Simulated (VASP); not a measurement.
# Be2SeO4 in VASP: notebook

The runs below take Be2SeO4 through single point, relaxation of cell and atoms, with PBE.

All numbers are computed with VASP 6.6.1; they aren't measurements. Logs are shortened: lines on timing, memory, paths and dates and some standing lists are left out, and cuts for length are marked.

## 1. The cell of the first run

It takes space group P4/mmm (No. 123, tetragonal). Conventional cell: a = 4.533 Å, b = 4.533 Å, c = 5.981 Å, α = 90.00°, β = 90.00°, γ = 90.00°. Within 1.9 Å of Be (site symmetry mmm) lie 2 O at 1.42 Å. Se (site symmetry 4/mmm) has 4 Be at 2.27 Å and 8 O at 2.68 Å within 3.0 Å. Within 1.9 Å of O (site symmetry 2mm) lie 1 Be at 1.42 Å.

The cell was generated, and may not be a known phase.

## 2. Single point, PBE

Input file INCAR:

```
SYSTEM = Be2SeO4
PREC = Accurate
ENCUT = 600
EDIFF = 1E-6
ISMEAR = 0
SIGMA = 0.15
LREAL = .False.
LASPH = .True.
NELM = 120
ALGO = Normal
ISIF = 2
LWAVE = .False.
LCHARG = .False.
GGA = PE
NBANDS = 26
GGA_COMPAT = .False.
```

Input file KPOINTS:

```
Automatic mesh
0
Gamma
  3 3 2
  0 0 0
```

Input file POSCAR:

```
Be2SeO4
1.0
    4.5329386228      0.0000000000      0.0000000000
    0.0000000000      4.5329386228      0.0000000000
    0.0000000000      0.0000000000      5.9807886601
Be Se O
2 1 4
Direct
    0.5000000000      0.0000000000      0.5000000000
    0.0000000000      0.5000000000      0.5000000000
    0.5000000000      0.5000000000      0.5000000000
    0.0000000000      0.5000000000      0.2620211121
    0.5000000000      0.0000000000      0.2620211121
    0.0000000000      0.5000000000      0.7379788879
    0.5000000000      0.0000000000      0.7379788879
```

Potentials or basis: VASP PAW PBE potentials, release 64 (Be, Se, O).

Launch:

```sh
$ cat potpaw_PBE.64/Be/POTCAR potpaw_PBE.64/Se/POTCAR potpaw_PBE.64/O/POTCAR > POTCAR
$ mpirun -np 1 vasp_std > vasp.out
```

OUTCAR:

```text
SYSTEM = Be2SeO4
   PREC = Accurate
   ENCUT = 600
   EDIFF = 1E-6
   ISMEAR = 0
   LREAL = .False.
   LASPH = .True.
   NELM = 120
   ISIF = 2
   GGA = PE

 ion  position               nearest neighbor table
   1  0.500  0.000  0.500-   5 1.42   7 1.42   3 2.27   3 2.27
   2  0.000  0.500  0.500-   4 1.42   6 1.42   3 2.27   3 2.27
   3  0.500  0.500  0.500-   1 2.27   2 2.27   1 2.27   2 2.27
   4  0.000  0.500  0.262-   2 1.42
   5  0.500  0.000  0.262-   1 1.42
   6  0.000  0.500  0.738-   2 1.42
   7  0.500  0.000  0.738-   1 1.42

  LATTYP: Found a simple tetragonal cell.
 ALAT       =     4.5329386228
 C/A-ratio  =     1.3194064949

  Lattice vectors:

 A1 = (   4.5329386228,   0.0000000000,   0.0000000000)
 A2 = (   0.0000000000,   4.5329386228,   0.0000000000)
 A3 = (   0.0000000000,   0.0000000000,   5.9807886601)

Analysis of symmetry for initial positions (statically):
=====================================================================
 Subroutine PRICEL returns:
 Original cell was already a primitive cell.

 Routine SETGRP: Setting up the symmetry group for a
 simple tetragonal supercell.

 Subroutine GETGRP returns: Found 16 space group operations
 (whereof 16 operations were pure point group operations)
 out of a pool of 16 trial point group operations.

The static configuration has the point symmetry D_4h.

Analysis of symmetry for dynamics (positions and initial velocities):
=====================================================================
 Subroutine PRICEL returns:
 Original cell was already a primitive cell.

 Routine SETGRP: Setting up the symmetry group for a
 simple tetragonal supercell.

 Subroutine GETGRP returns: Found 16 space group operations
 (whereof 16 operations were pure point group operations)
 out of a pool of 16 trial point group operations.

The dynamic configuration has the point symmetry D_4h.

 Subroutine INISYM returns: Found 16 space group operations
 (whereof 16 operations are pure point group operations),
 and found     1 'primitive' translations

----------------------------------------------------------------------------------------

                                     Primitive cell

  volume of cell :     122.8904

  direct lattice vectors                    reciprocal lattice vectors
     4.532938623  0.000000000  0.000000000     0.220607443  0.000000000  0.000000000
[... 73 lines left out ...]
   LSORBIT =      F    spin-orbit coupling
   LASPH  =      T    aspherical Exc in radial PAW
   ENCUT  =  600.0 eV  44.10 Ry    6.64 a.u.   9.05  9.05 11.95*2*pi/ulx,y,z
   NELM   =    120;   NELMIN=  2; NELMDL= -5     # of ELM steps
   EDIFF  = 0.1E-05   stopping-criterion for ELM
   LREAL  =      F    real-space projection
[... 7 lines left out ...]
   TEBEG  =    0.0;   TEEND  =   0.0 temperature during run
   PSTRESS=    0.0 pullay stress
   NELECT =      34.0000    total number of electrons
   NUPDOWN=      -1.0000    fix difference up-down
   EMIN   =  10.00;   EMAX   =-10.00  energy-range for DOS
   EFERMI =   0.00;   METHOD = LEGACY
   ISMEAR =     0;   SIGMA  =   0.15  broadening in eV -4-tet -1-fermi 0-gaus
   EFERMI_NEDOS =   21; number of points for ismear=-14 and -15
   IALGO  =     38    algorithm
   IMIX   =      4    mixing-type and parameters
     AMIX     =   0.40;   BMIX     =  1.00
     AMIX_MAG =   1.60;   BMIX_MAG =  1.00
  volume/ion in A,a.u.               =      17.56       118.47
  Fermi-wavevector in a.u.,A,eV,Ry     =   1.066748  2.015861 15.482762  1.137951
  Thomas-Fermi vector in A             =   2.202342
   LORBIT       =      0    0 simple, 1 ext, 2 COOP (PROOUT), +10 PAW based schemes
   GGA     = PE    functional components
   LHFCALC =     F    Hartree Fock is set to
   AEXX    =    0.0000 exact exchange contribution
   IVDW    =     0    specifies the selected vdW correction
   LEPSILON=     F    determine dielectric tensor
   LRPA    =     F    only Hartree local field effects (RPA)
 non-spin polarized calculation
 Gauss-broadening in eV      SIGMA  =   0.15
  energy-cutoff  :      600.00
  volume of cell :      122.89
 maximum number of plane-waves:      4108
   NGX = 19   NGY = 19   NGZ = 23

 number of electron      34.0000005 magnetization

 Free energy of the ion-electron system (eV)
  ---------------------------------------------------
  ext. energy  EPLUGINS =         0.00000000
  ---------------------------------------------------
  free energy    TOTEN  =       -30.97982692 eV

  energy without entropy =      -30.92572017  energy(sigma->0) =      -30.95277355

 E-fermi :  -2.2355     XC(G=0):  -7.6004

 val. band max:       -2.2406804682   @ k =   0.3333   0.3333   0.0000
 cond. band min:      -2.1806227316   @ k =   0.3333   0.3333   0.0000
 fundamental gap:      0.0600577366
 Fermi energy:        -2.2355038230

 k-point     1 :       0.0000    0.0000    0.0000
  band No.  band energies     occupation
      1     -19.2710      2.00000
      2     -18.9193      2.00000
      3     -18.6085      2.00000
      4     -18.4411      2.00000
      5     -15.0097      2.00000
      6      -7.5351      2.00000
[... 163 lines left out ...]
     25       8.4922      0.00000
     26       8.5347      0.00000

------------------------ aborting loop because EDIFF is reached ----------------------------------------

  FORCE on cell =-STRESS in cart. coord.  units (eV):
  Direction    XX          YY          ZZ          XY          YZ          ZX
  --------------------------------------------------------------------------------------
  -------------------------------------------------------------------------------------
  Total       -0.0166248     -0.0166248      0.1504593      0.0000000      0.0000000      0.0000000
  in kB       -0.2167442     -0.2167442      1.9616049      0.0000000      0.0000000      0.0000000
  external PRESSURE =       0.5093721 kB  Pullay stress =       0.0000000 kB

 VOLUME and BASIS-vectors are now :
 -----------------------------------------------------------------------------
  energy-cutoff  :      600.00
  volume of cell :      122.89
      direct lattice vectors                 reciprocal lattice vectors
     4.532938623  0.000000000  0.000000000     0.220607443  0.000000000  0.000000000
     0.000000000  4.532938623  0.000000000     0.000000000  0.220607443  0.000000000
     0.000000000  0.000000000  5.980788660     0.000000000  0.000000000  0.167202029

 POSITION                                       TOTAL-FORCE (eV/Angst)
 -----------------------------------------------------------------------------------
      2.26647      0.00000      2.99039         0.000000      0.000000      0.000000
      0.00000      2.26647      2.99039         0.000000      0.000000      0.000000
      2.26647      2.26647      2.99039         0.000000      0.000000      0.000000
      0.00000      2.26647      1.56709         0.000000      0.000000      0.007836
      2.26647      0.00000      1.56709         0.000000      0.000000      0.007836
      0.00000      2.26647      4.41370         0.000000      0.000000     -0.007836
      2.26647      0.00000      4.41370         0.000000      0.000000     -0.007836
 -----------------------------------------------------------------------------------
    total drift:                                0.000000     -0.000000     -0.000000

  FREE ENERGIE OF THE ION-ELECTRON SYSTEM (eV)
  ---------------------------------------------------
  free  energy   TOTEN  =       -30.9798269224 eV

  energy  without entropy=      -30.9257201706  energy(sigma->0) =      -30.95277355
```

OSZICAR:

```text
N       E                     dE             d eps       ncg     rms          rms(c)
DAV:   1     0.215383860380E+03    0.21538E+03   -0.17387E+04   312   0.128E+03
DAV:   2    -0.205428390344E+02   -0.23593E+03   -0.22328E+03   388   0.267E+02
DAV:   3    -0.403306149442E+02   -0.19788E+02   -0.19461E+02   366   0.855E+01
DAV:   4    -0.405667804273E+02   -0.23617E+00   -0.23590E+00   390   0.106E+01
DAV:   5    -0.405697706674E+02   -0.29902E-02   -0.29897E-02   388   0.118E+00    0.175E+01
DAV:   6    -0.351003367439E+02    0.54694E+01   -0.74119E+01   336   0.356E+01    0.148E+01
DAV:   7    -0.311073677824E+02    0.39930E+01   -0.86728E+00   362   0.186E+01    0.528E+00
DAV:   8    -0.309972677606E+02    0.11010E+00   -0.11990E+00   322   0.670E+00    0.154E+00
DAV:   9    -0.309792825892E+02    0.17985E-01   -0.42796E-02   382   0.153E+00    0.400E-01
DAV:  10    -0.309790673475E+02    0.21524E-03   -0.44678E-03   362   0.428E-01    0.251E-01
DAV:  11    -0.309793630780E+02   -0.29573E-03   -0.40775E-03   328   0.347E-01    0.107E-01
DAV:  12    -0.309798022643E+02   -0.43919E-03   -0.44797E-04   324   0.133E-01    0.531E-02
DAV:  13    -0.309798178607E+02   -0.15596E-04   -0.10024E-04   342   0.643E-02    0.178E-02
DAV:  14    -0.309798280089E+02   -0.10148E-04   -0.23191E-05   338   0.322E-02    0.969E-03
DAV:  15    -0.309798269060E+02    0.11029E-05   -0.50178E-06   332   0.140E-02    0.461E-03
DAV:  16    -0.309798269224E+02   -0.16367E-07   -0.52310E-07   256   0.437E-03
   1 F= -.30979827E+02 E0= -.30952774E+02  d E =-.541068E-01
```

Run time: 32 s. Hardware: 1 thread of Intel Xeon (Emerald Rapids), shared host; peak memory 0.24 GiB.

What came out:

```yaml
Free_energy: -30.9798 eV
Pressure: 0.1 GPa
Largest_force: 0.008 eV/Å
Band_gap_on_the_k_mesh: zero (bands 17 and 18 overlap by 0.26 eV)
```

Forces in eV/Å, atoms in the order of the input:
```
Be   0.000  0.000  0.000
Be   0.000  0.000  0.000
Se   0.000  0.000  0.000
O    0.000  0.000  0.008
O    0.000  0.000  0.008
O    0.000  0.000 -0.008
O    0.000  0.000 -0.008
```

Stress tensor (GPa, compression positive):
```
-0.02  0.00  0.00
 0.00 -0.02  0.00
 0.00  0.00  0.20
```

Caveat: the k points lie up to 0.53 Å⁻¹ apart; semilocal functionals underestimate gaps, and a narrow one can read as zero; this functional lacks dispersion, which binds layers or chains, so the pressure and a relaxed spacing across them are unreliable.

## 3. Single point, PBE

This run uses another cell than the first one, of 9.44 Å³/atom.

Input file INCAR:

```
SYSTEM = Be2SeO4
PREC     = Accurate       ! precision mode
ENCUT    = 600            ! plane-wave cutoff, eV
EDIFF    = 1E-6           ! SCF threshold, eV
ISMEAR   = 0              ! smearing method
SIGMA    = 0.15           ! smearing width, eV
LREAL    = .False.        ! projectors in reciprocal space
LASPH    = .True.         ! aspherical terms in the spheres
NELM     = 120            ! most SCF steps
ALGO     = Normal         ! electronic algorithm
ISIF     = 2              ! what is computed and relaxed
LWAVE    = .False.        ! write WAVECAR
LCHARG   = .False.        ! write CHGCAR
GGA      = PE             ! functional
NBANDS   = 26             ! bands
GGA_COMPAT= .False.
```

Input file KPOINTS:

```
Automatic mesh
0
Gamma
  3 3 4
  0 0 0
```

Input file POSCAR:

```
Be2SeO4
1.0
    5.0631410053      0.0000000000      0.0000000000
    0.0000000000      5.0631410053      0.0000000000
    0.0000000000      0.0000000000      2.5788196885
Be Se O
2 1 4
Direct
    0.0000000000      0.5000000000      0.5000000000
    0.5000000000      0.0000000000      0.5000000000
    0.0000000000      0.0000000000      0.0000000000
    0.2514056025      0.2514056025      0.0000000000
    0.7485943975      0.2514056025      0.0000000000
    0.7485943975      0.7485943975      0.0000000000
    0.2514056025      0.7485943975      0.0000000000
```

Potentials or basis: VASP PAW PBE potentials, release 64 (Be, Se, O).

Launch:

```sh
$ cat potpaw_PBE.64/Be/POTCAR potpaw_PBE.64/Se/POTCAR potpaw_PBE.64/O/POTCAR > POTCAR
$ mpirun -np 1 vasp_std > vasp.out
```

It took 23 s on 1 thread of AMD EPYC (Zen 3), shared host; peak memory 0.16 GiB.

It converged, with:

```yaml
Free_energy: -34.2718 eV
Pressure: 0.1 GPa
Largest_force: 0.132 eV/Å
Band_gap_on_the_k_mesh: 0.98 eV (least direct gap 1.80 eV)
```

Forces in eV/Å, atoms in the order of the input:
```
Be   0.000  0.000  0.000
Be   0.000  0.000  0.000
Se   0.000  0.000  0.000
O    0.094  0.094  0.000
O   -0.094  0.094  0.000
O   -0.094 -0.094  0.000
O    0.094 -0.094  0.000
```

Stress tensor (GPa, compression positive):
```
 0.52  0.00  0.00
 0.00  0.52  0.00
 0.00  0.00 -0.79
```

Levels at points of the mesh, in eV from the valence-band top:
| k point | band 15 | band 16 | band 17 | band 18 | band 19 | band 20 |
| --- | --- | --- | --- | --- | --- | --- |
| (0.00, 0.00, 0.00) | -1.22 | -1.22 | -0.65 | 1.44 | 4.35 | 4.35 |
| (0.00, 0.00, 0.50) | -1.96 | -1.66 | -0.81 | 0.98 | 2.86 | 2.94 |

Caveat: the k points lie up to 0.61 Å⁻¹ apart.

## 4. Relaxation of cell and atoms, PBE

This run uses another cell than the first one, of 13.18 Å³/atom.

Input file INCAR:

```
SYSTEM = Be2SeO4
  PREC = Accurate
  ENCUT = 600
  EDIFF = 1E-7
  ISMEAR = 0
  SIGMA = 0.15
  LREAL = .False.
  LASPH = .True.
  NELM = 120
  ALGO = Normal
  ISIF = 3
  LWAVE = .False.
  LCHARG = .False.
  GGA = PE
  IBRION = 2
  NSW = 36
  EDIFFG = -0.08
  GGA_COMPAT = .False.
  NELMIN = 4
```

Input file KPOINTS:

```
Automatic mesh
0
Gamma
  3 3 2
  0 0 0
```

Input file POSCAR:

```
Be2SeO4
1.0
    3.8925976500      0.0000000000      0.0000000000
    0.0000000000      3.8925976500      0.0000000000
    0.0000000000      0.0000000000      6.0870929000
Be Se O
2 1 4
Direct
    0.5000000000      0.0000000000      0.5000000000
    0.0000000000      0.5000000000      0.5000000000
    0.5000000000      0.5000000000      0.5000000000
    0.0000000000      0.5000000000      0.1772471900
    0.5000000000      0.0000000000      0.1772471900
    0.0000000000      0.5000000000      0.8227528100
    0.5000000000      0.0000000000      0.8227528100
```

Potentials or basis: VASP PAW PBE potentials, release 64 (Be, Se, O).

Launch:

```sh
$ cat potpaw_PBE.64/Be/POTCAR potpaw_PBE.64/Se/POTCAR potpaw_PBE.64/O/POTCAR > POTCAR
$ mpirun -np 1 vasp_std > vasp.out
```

OUTCAR:

```text
SYSTEM = Be2SeO4
   PREC = Accurate
   ENCUT = 600
   EDIFF = 1E-7
   ISMEAR = 0
   LREAL = .False.
   LASPH = .True.
   NELM = 120
   ISIF = 3
   GGA = PE
   IBRION = 2
   NSW = 36
   EDIFFG = -0.08
   NELMIN = 4

 ion  position               nearest neighbor table
   1  0.500  0.000  0.500-   3 1.95   3 1.95   7 1.96   5 1.96
   2  0.000  0.500  0.500-   3 1.95   3 1.95   6 1.96   4 1.96
   3  0.500  0.500  0.500-   1 1.95   2 1.95   1 1.95   2 1.95
   4  0.000  0.500  0.177-   2 1.96
   5  0.500  0.000  0.177-   1 1.96
   6  0.000  0.500  0.823-   2 1.96
   7  0.500  0.000  0.823-   1 1.96

  LATTYP: Found a simple tetragonal cell.
 ALAT       =     3.8925976500
 C/A-ratio  =     1.5637611301

  Lattice vectors:

 A1 = (   3.8925976500,   0.0000000000,   0.0000000000)
 A2 = (   0.0000000000,   3.8925976500,   0.0000000000)
 A3 = (   0.0000000000,   0.0000000000,   6.0870929000)
[... 303 lines left out ...]
      6      -5.5159      2.00000
[... 133 lines left out ...]
     20       2.2501      0.00000
     21       6.1591      0.00000

[... ionic steps 4 to 19 ...]

--------------------------------------- Ionic step       20  -------------------------------------------

 number of electron      34.0000029 magnetization

------------------------ aborting loop because EDIFF is reached ----------------------------------------
[... 77 lines left out ...]
--------------------------------------- Ionic step       22  -------------------------------------------

 number of electron      34.0000030 magnetization

 Free energy of the ion-electron system (eV)
  ---------------------------------------------------
  ext. energy  EPLUGINS =         0.00000000
  ---------------------------------------------------
  free energy    TOTEN  =       -30.92526707 eV

  energy without entropy =      -30.87092938  energy(sigma->0) =      -30.89809822

 E-fermi :  -2.0942     XC(G=0):  -7.7014

 val. band max:       -2.1513977027   @ k =   0.3333   0.3333   0.5000
 cond. band min:      -2.0899404799   @ k =   0.3333   0.3333   0.0000
 fundamental gap:      0.0614572228
 Fermi energy:        -2.0942070249

 k-point     1 :       0.0000    0.0000    0.0000
  band No.  band energies     occupation
      1     -19.1479      2.00000
      2     -18.7773      2.00000
      3     -18.4606      2.00000
      4     -18.3056      2.00000
      5     -14.8607      2.00000
      6      -7.4111      2.00000
[... 167 lines left out ...]
  FREE ENERGIE OF THE ION-ELECTRON SYSTEM (eV)
  ---------------------------------------------------
  free  energy   TOTEN  =       -30.9252670661 eV

  energy  without entropy=      -30.8709293767  energy(sigma->0) =      -30.89809822

 reached required accuracy - stopping structural energy minimisation
```

Wall time 5 min (1 thread of Intel Xeon 8481C, shared host); peak memory 0.23 GiB.

What came out:

```
Free energy                           : -30.9253 eV
Relaxed volume                        : 17.18 Å³/atom
Relaxed cell                          : a = 4.524 Å, b = 4.524 Å, c = 5.877 Å, α = 90.00°, β = 90.00°, γ = 90.00°
Space group after relaxing (to 0.1 Å) : P4/mmm (No. 123)
Energy gained by relaxing             : 1124.0 meV/atom
Ionic steps                           : 22
Pressure after relaxing               : 0.0 GPa
Largest force after relaxing          : 0.013 eV/Å
Band gap on the k mesh                : zero (bands 17 and 18 overlap by 0.27 eV)
```

Forces on the atoms (eV/Å):
```
Be   0.000  0.000  0.000
Be   0.000  0.000  0.000
Se   0.000  0.000  0.000
O    0.000  0.000  0.013
O    0.000  0.000  0.013
O    0.000  0.000 -0.013
O    0.000  0.000 -0.013
```

The path:
```csv
step,energy change (eV),largest force (eV/Å),pressure (GPa),volume (Å³)
1,0.0000,2.6181,-0.66,92.23
2,-5.6985,3.2906,6.63,89.62
3,-5.3551,1.4176,24.59,86.92
4,-6.1030,2.2574,12.17,88.61
5,-6.0996,1.6728,14.56,88.25
6,-6.8937,2.4364,10.15,104.28
7,-6.9740,1.3542,10.41,100.72
8,-7.5727,1.0178,-2.75,116.20
9,-7.5833,0.7385,-1.42,114.00
10,-7.6580,0.5078,-1.00,114.12
11,-7.7874,0.1974,0.74,114.40
12,-7.6483,1.9109,6.14,114.59
13,-7.7910,0.7743,2.35,114.51
14,-7.8243,0.5160,1.86,115.07
15,-7.8560,0.0242,0.92,116.30
16,-7.8561,0.0660,0.85,116.39
17,-7.8579,0.0720,0.75,116.70
18,-7.8623,0.0900,0.46,117.63
19,-7.8669,0.1246,-0.09,119.50
20,-7.8672,0.1360,-0.27,120.12
21,-7.8681,0.0339,0.05,120.33
22,-7.8682,0.0134,-0.04,120.27
```

Final structure:
```
CELL_PARAMETERS angstrom
4.52372 0.00000 0.00000
0.00000 4.52372 0.00000
0.00000 0.00000 5.87714
ATOMIC_POSITIONS crystal
Be 0.50000 0.00000 0.50000
Be 0.00000 0.50000 0.50000
Se 0.50000 0.50000 0.50000
O 0.00000 0.50000 0.25788
O 0.50000 0.00000 0.25788
O 0.00000 0.50000 0.74212
O 0.50000 0.00000 0.74212
```

Levels at points of the mesh, in eV from the Fermi level:
```csv
k point,band 13,band 14,band 15,band 16,band 17,band 18,band 19,band 20,band 21
"(0.00, 0.00, 0.00)",-1.49,-1.09,-1.09,-0.88,-0.20,-0.20,1.03,1.03,5.73
"(0.00, 0.00, 0.50)",-1.59,-1.04,-1.03,-1.03,-0.27,-0.27,1.13,1.13,6.09
```

Caveat: the k points lie up to 0.53 Å⁻¹ apart in the final cell; the volume moved by over 15 % at a fixed basis, so the end points are rough; semilocal functionals underestimate gaps, and a narrow one can read as zero; this functional lacks dispersion, which binds layers or chains, so the pressure and a relaxed spacing across them are unreliable.

(Part 1 of 2 ends here.)

The gap in the log of VASP goes by the Fermi energy; the results here count the filled bands.